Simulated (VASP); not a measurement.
# Be2S3 (R3c) in VASP: single point with PBE

Aim: the single point of Be2S3 with PBE.

All numbers are computed with VASP 6.6.1; they aren't measurements. Logs are shortened: lines on timing, memory, paths and dates and some standing lists are left out, and cuts for length are marked.

## 1. The cell of the first run

The typed cell holds 10 atoms: a = 6.422 Å, b = 6.422 Å, c = 6.422 Å, α = 49.55°, β = 49.55°, γ = 49.55°.

The cell was generated, and may not be a known phase.

## 2. Single point, PBE

File INCAR:

```
SYSTEM = Be2S3
PREC = Accurate
ENCUT = 600
EDIFF = 1E-6
ISMEAR = 0
SIGMA = 0.2
LREAL = .FALSE.
LASPH = .TRUE.
NELM = 120
ALGO = Normal
ISIF = 2
LWAVE = .FALSE.
LCHARG = .FALSE.
GGA = PE
NBANDS = 33
GGA_COMPAT = .FALSE.
```

File KPOINTS:

```
Automatic mesh
0
G
  3 3 3
  0 0 0
```

File POSCAR:

```
Be2S3
1.0
    2.6910654470      1.5536873588      5.6197688304
   -2.6910654470      1.5536873588      5.6197688304
    0.0000000000     -3.1073747218      5.6197688293
Be S
4 6
Direct
    0.3495922141      0.3495922141      0.3495922141
    0.8495922141      0.8495922141      0.8495922141
    0.5444844534      0.5444844534      0.5444844534
    0.0444844534      0.0444844534      0.0444844534
    0.7546667745      0.1388846120      0.4470919660
    0.4470919660      0.7546667745      0.1388846120
    0.1388846120      0.4470919660      0.7546667745
    0.9470919660      0.6388846120      0.2546667745
    0.6388846120      0.2546667745      0.9470919660
    0.2546667745      0.9470919660      0.6388846120
```

Potentials or basis: VASP PAW PBE potentials, release 64 (Be, S).

Run with:

```console
> cat potpaw_PBE.64/Be/POTCAR potpaw_PBE.64/S/POTCAR > POTCAR
> mpirun -np 1 vasp_std > vasp.out
```

OUTCAR:

```text
SYSTEM = Be2S3
   PREC = Accurate
   ENCUT = 600
   EDIFF = 1E-6
   ISMEAR = 0
   LREAL = .FALSE.
   LASPH = .TRUE.
   NELM = 120
   ISIF = 2
   GGA = PE

 ion  position               nearest neighbor table
   1  0.350  0.350  0.350-  10 2.20   9 2.20   8 2.20   6 2.33   7 2.33   5 2.33
   2  0.850  0.850  0.850-   6 2.20   5 2.20   7 2.20  10 2.33   8 2.33   9 2.33
   3  0.544  0.544  0.544-   8 2.20   9 2.20  10 2.20   7 2.34   6 2.34   5 2.34
   4  0.044  0.044  0.044-   7 2.20   5 2.20   6 2.20   8 2.34  10 2.34   9 2.34
   5  0.755  0.139  0.447-   4 2.20   2 2.20   1 2.33   3 2.34
   6  0.447  0.755  0.139-   4 2.20   2 2.20   1 2.33   3 2.34
   7  0.139  0.447  0.755-   4 2.20   2 2.20   1 2.33   3 2.34
   8  0.947  0.639  0.255-   3 2.20   1 2.20   2 2.33   4 2.34
   9  0.639  0.255  0.947-   3 2.20   1 2.20   2 2.33   4 2.34
  10  0.255  0.947  0.639-   3 2.20   1 2.20   2 2.33   4 2.34

  LATTYP: Found a trigonal (rhomboedric) cell.
 ALAT       =     6.4216492707
 COS(alpha) =     0.6487750565

  Lattice vectors:

 A1 = (   2.6910654470,   1.5536873588,   5.6197688304)
 A2 = (  -2.6910654470,   1.5536873588,   5.6197688304)
 A3 = (   0.0000000000,  -3.1073747218,   5.6197688293)

Analysis of symmetry for initial positions (statically):
=====================================================================
 Subroutine PRICEL returns:
 Original cell was already a primitive cell.

 Routine SETGRP: Setting up the symmetry group for a
 trigonal (rhombohedral) supercell.

 Subroutine GETGRP returns: Found  6 space group operations
 (whereof  3 operations were pure point group operations)
 out of a pool of 12 trial point group operations.

The static configuration has the point symmetry C_3 .
 The point group associated with its full space group is C_3v.

Analysis of symmetry for dynamics (positions and initial velocities):
=====================================================================
 Subroutine PRICEL returns:
 Original cell was already a primitive cell.

 Routine SETGRP: Setting up the symmetry group for a
 trigonal (rhombohedral) supercell.

 Subroutine GETGRP returns: Found  6 space group operations
 (whereof  3 operations were pure point group operations)
 out of a pool of 12 trial point group operations.

The dynamic configuration has the point symmetry C_3 .
 The point group associated with its full space group is C_3v.

 Subroutine INISYM returns: Found  6 space group operations
 (whereof  3 operations are pure point group operations),
 and found     1 'primitive' translations

----------------------------------------------------------------------------------------

                                     Primitive cell

  volume of cell :     140.9800

  direct lattice vectors                    reciprocal lattice vectors
     2.691065447  1.553687359  5.619768830     0.185800015  0.107271689  0.059314421
    -2.691065447  1.553687359  5.619768830    -0.185800015  0.107271689  0.059314421
     0.000000000 -3.107374722  5.619768829     0.000000000 -0.214543377  0.059314421

  length of vectors
     6.421649271  6.421649271  6.421649271     0.222591692  0.222591692  0.222591692

  position of ions in fractional coordinates (direct lattice)
     0.349592214  0.349592214  0.349592214
     0.849592214  0.849592214  0.849592214
     0.544484453  0.544484453  0.544484453
     0.044484453  0.044484453  0.044484453
     0.754666775  0.138884612  0.447091966
     0.447091966  0.754666775  0.138884612
     0.138884612  0.447091966  0.754666775
     0.947091966  0.638884612  0.254666775
     0.638884612  0.254666775  0.947091966
     0.254666775  0.947091966  0.638884612

  ion indices of the primitive-cell ions
   primitive index   ion index
                 1           1
                 2           2
                 3           3
                 4           4
                 5           5
                 6           6
                 7           7
                 8           8
                 9           9
                10          10

----------------------------------------------------------------------------------------

 KPOINTS: Automatic mesh

Automatic generation of k-mesh.
 Grid dimensions read from file:
 generate k-points for:    3    3    3

 Generating k-lattice:

  Cartesian coordinates                     Fractional coordinates (reciprocal lattice)
     0.061933338  0.035757230  0.019771474     0.333333333  0.000000000  0.000000000
    -0.061933338  0.035757230  0.019771474     0.000000000  0.333333333  0.000000000
     0.000000000 -0.071514459  0.019771474     0.000000000  0.000000000  0.333333333

  Length of vectors
     0.074197231  0.074197231  0.074197231

  Shift w.r.t. Gamma in fractional coordinates (k-lattice)
     0.000000000  0.000000000  0.000000000

 Subroutine IBZKPT returns following result:
 ===========================================

 Found      6 irreducible k-points:

 Following reciprocal coordinates:
            Coordinates               Weight
  0.000000  0.000000  0.000000      1.000000
  0.333333  0.000000 -0.000000      6.000000
  0.333333  0.333333 -0.000000      6.000000
 -0.333333  0.333333  0.000000      6.000000
  0.333333  0.333333  0.333333      2.000000
 -0.333333  0.333333  0.333333      6.000000
   k-points           NKPTS =      6   k-points in BZ     NKDIM =      6   number of bands    NBANDS=     33
   number of dos      NEDOS =    301   number of ions     NIONS =     10
   total plane-waves  NPLWV = 157464
   dimension x,y,z NGX =    54 NGY =   54 NGZ =   54
   dimension x,y,z NGXF=   108 NGYF=  108 NGZF=  108
   ions per type =               4   6
   NGX,Y,Z   is equivalent  to a cutoff of  13.98, 13.98, 13.98 a.u.
   NGXF,Y,Z  is equivalent  to a cutoff of  27.96, 27.96, 27.96 a.u.
 SYSTEM =  Be2S3
   PREC   = accura    normal or accurate (medium, high low for compatibility)
   ISTART =      0    job   : 0-new  1-cont  2-samecut
   ICHARG =      2    charge: 1-file 2-atom 10-const
   ISPIN  =      1    spin polarized calculation?
   LNONCOLLINEAR =      F non collinear calculations
   LSORBIT =      F    spin-orbit coupling
   LASPH  =      T    aspherical Exc in radial PAW
   ENCUT  =  600.0 eV  44.10 Ry    6.64 a.u.  12.83 12.83 12.83*2*pi/ulx,y,z
   NELM   =    120;   NELMIN=  2; NELMDL= -5     # of ELM steps
   EDIFF  = 0.1E-05   stopping-criterion for ELM
   LREAL  =      F    real-space projection
   EDIFFG = 0.1E-04   stopping-criterion for IOM
   NSW    =      0    number of steps for IOM
   IBRION =     -1    ionic relax: 0-MD 1-quasi-New 2-CG
   NFREE  =      0    steps in history (QN), initial steepest desc. (CG)
   ISIF   =      2    stress and relaxation
   ISYM   =      2    0-nonsym 1-usesym 2-fastsym
   POTIM  = 0.5000    time-step for ionic-motion
   TEBEG  =    0.0;   TEEND  =   0.0 temperature during run
   PSTRESS=    0.0 pullay stress
   NELECT =      44.0000    total number of electrons
   NUPDOWN=      -1.0000    fix difference up-down
   EMIN   =  10.00;   EMAX   =-10.00  energy-range for DOS
   EFERMI =   0.00;   METHOD = LEGACY
   ISMEAR =     0;   SIGMA  =   0.20  broadening in eV -4-tet -1-fermi 0-gaus
   EFERMI_NEDOS =   21; number of points for ismear=-14 and -15
   IALGO  =     38    algorithm
   IMIX   =      4    mixing-type and parameters
     AMIX     =   0.40;   BMIX     =  1.00
     AMIX_MAG =   1.60;   BMIX_MAG =  1.00
  volume/ion in A,a.u.               =      14.10        95.14
  Fermi-wavevector in a.u.,A,eV,Ry     =   1.110469  2.098483 16.777914  1.233142
  Thomas-Fermi vector in A             =   2.247021
   LORBIT       =      0    0 simple, 1 ext, 2 COOP (PROOUT), +10 PAW based schemes
   GGA     = PE    functional components
   LHFCALC =     F    Hartree Fock is set to
   AEXX    =    0.0000 exact exchange contribution
   IVDW    =     0    specifies the selected vdW correction
   LEPSILON=     F    determine dielectric tensor
   LRPA    =     F    only Hartree local field effects (RPA)
 non-spin polarized calculation
 Gauss-broadening in eV      SIGMA  =   0.20
  energy-cutoff  :      600.00
  volume of cell :      140.98
 maximum number of plane-waves:      4723
 NGX is ok and might be reduce to    54

 number of electron      44.0000000 magnetization

 Free energy of the ion-electron system (eV)
  ---------------------------------------------------
  ext. energy  EPLUGINS =         0.00000000
  ---------------------------------------------------
  free energy    TOTEN  =       -41.81110703 eV

  energy without entropy =      -41.72235803  energy(sigma->0) =      -41.76673253

 E-fermi :   5.4970     XC(G=0): -10.3074

 val. band max:        5.4905578189   @ k =  -0.3333   0.3333   0.0000
 cond. band min:       5.5935157040   @ k =  -0.3333   0.3333   0.3333
 fundamental gap:      0.1029578851
 Fermi energy:         5.4970429946

 k-point     1 :       0.0000    0.0000    0.0000
  band No.  band energies     occupation
      1      -9.3949      2.00000
      2      -7.6698      2.00000
      3      -6.2109      2.00000
      4      -6.2109      2.00000
      5      -5.7970      2.00000
      6      -5.7970      2.00000
[... 25 lines left out ...]
     32      11.7730      0.00000
     33      12.9968      0.00000

 k-point     2 :       0.3333    0.0000   -0.0000
  band No.  band energies     occupation
      1      -8.8335      2.00000
      2      -7.5840      2.00000
      3      -6.9270      2.00000
      4      -6.3740      2.00000
      5      -6.2272      2.00000
      6      -6.1790      2.00000
[... 25 lines left out ...]
     32      12.7613      0.00000
     33      12.8685      0.00000

 k-point     3 :       0.3333    0.3333   -0.0000
  band No.  band energies     occupation
      1      -8.7362      2.00000
      2      -7.5684      2.00000
      3      -6.8409      2.00000
      4      -6.6515      2.00000
      5      -6.6438      2.00000
      6      -5.8609      2.00000
[... 25 lines left out ...]
     32      12.3022      0.00000
     33      12.5981      0.00000

 k-point     4 :      -0.3333    0.3333    0.0000
  band No.  band energies     occupation
      1      -7.9809      2.00000
      2      -7.8967      2.00000
      3      -7.2147      2.00000
      4      -6.8637      2.00000
      5      -6.5777      2.00000
      6      -6.2735      2.00000
[... 25 lines left out ...]
     32      11.6197      0.00000
     33      11.9884      0.00000

 k-point     5 :       0.3333    0.3333    0.3333
  band No.  band energies     occupation
      1      -9.0656      2.00000
      2      -8.2382      2.00000
      3      -6.1300      2.00000
      4      -6.1300      2.00000
      5      -5.9244      2.00000
      6      -5.9244      2.00000
[... 25 lines left out ...]
     32      12.6652      0.00000
     33      13.7923      0.00000

 k-point     6 :      -0.3333    0.3333    0.3333
  band No.  band energies     occupation
      1      -8.3282      2.00000
      2      -8.1271      2.00000
      3      -7.1994      2.00000
      4      -6.5716      2.00000
      5      -6.1687      2.00000
      6      -5.9554      2.00000
[... 25 lines left out ...]
     32      13.0423      0.00000
     33      13.1522      0.00000

------------------------ aborting loop because EDIFF is reached ----------------------------------------

  FORCE on cell =-STRESS in cart. coord.  units (eV):
  Direction    XX          YY          ZZ          XY          YZ          ZX
  --------------------------------------------------------------------------------------
  -------------------------------------------------------------------------------------
  Total        0.0107471      0.0107471     -0.3747278      0.0000000      0.0000000      0.0000000
  in kB        0.1221360      0.1221360     -4.2586198      0.0000000      0.0000000      0.0000000
  external PRESSURE =      -1.3381159 kB  Pullay stress =       0.0000000 kB

 VOLUME and BASIS-vectors are now :
 -----------------------------------------------------------------------------
  energy-cutoff  :      600.00
  volume of cell :      140.98
      direct lattice vectors                 reciprocal lattice vectors
     2.691065447  1.553687359  5.619768830     0.185800015  0.107271689  0.059314421
    -2.691065447  1.553687359  5.619768830    -0.185800015  0.107271689  0.059314421
     0.000000000 -3.107374722  5.619768829     0.000000000 -0.214543377  0.059314421

 POSITION                                       TOTAL-FORCE (eV/Angst)
 -----------------------------------------------------------------------------------
      0.00000     -0.00000      5.89388        -0.000000     -0.000000      0.018761
      0.00000     -0.00000     14.32354        -0.000000     -0.000000      0.018761
      0.00000     -0.00000      9.17963        -0.000000      0.000000     -0.023853
      0.00000     -0.00000      0.74998        -0.000000      0.000000     -0.023853
      1.65711     -0.00098      7.53411        -0.019634      0.002254      0.001697
     -0.82770      1.43559      7.53411         0.007865     -0.018131      0.001697
     -0.82941     -1.43461      7.53411         0.011769      0.015876      0.001697
      0.82941      1.67277     10.34399        -0.011769      0.015876      0.001697
      1.03396     -1.55467     10.34399         0.019634      0.002254      0.001697
     -1.86336     -0.11810     10.34399        -0.007865     -0.018131      0.001697
 -----------------------------------------------------------------------------------
    total drift:                                0.000000      0.000000      0.000214

  FREE ENERGIE OF THE ION-ELECTRON SYSTEM (eV)
  ---------------------------------------------------
  free  energy   TOTEN  =       -41.8111070286 eV

  energy  without entropy=      -41.7223580337  energy(sigma->0) =      -41.76673253
```

Run time: 62 s. Hardware: 1 thread of Intel Xeon (Emerald Rapids), shared host; peak memory 0.35 GiB.

Results:

```
Free energy            : -41.8111 eV
Pressure               : -0.1 GPa
Largest force          : 0.024 eV/Å
Band gap on the k mesh : zero (bands 22 and 23 overlap by 0.92 eV)
```

Forces in eV/Å, atoms in the order of the input:
```
Be   0.000  0.000  0.019
Be   0.000  0.000  0.019
Be   0.000  0.000 -0.024
Be   0.000  0.000 -0.024
S   -0.020  0.002  0.002
S    0.008 -0.018  0.002
S    0.012  0.016  0.002
S   -0.012  0.016  0.002
S    0.020  0.002  0.002
S   -0.008 -0.018  0.002
```

Caveat: the k points lie up to 0.47 Å⁻¹ apart, too coarse for converged energies and pressures of a metal.

The gap in the log of VASP goes by the Fermi energy; the results here count the filled bands.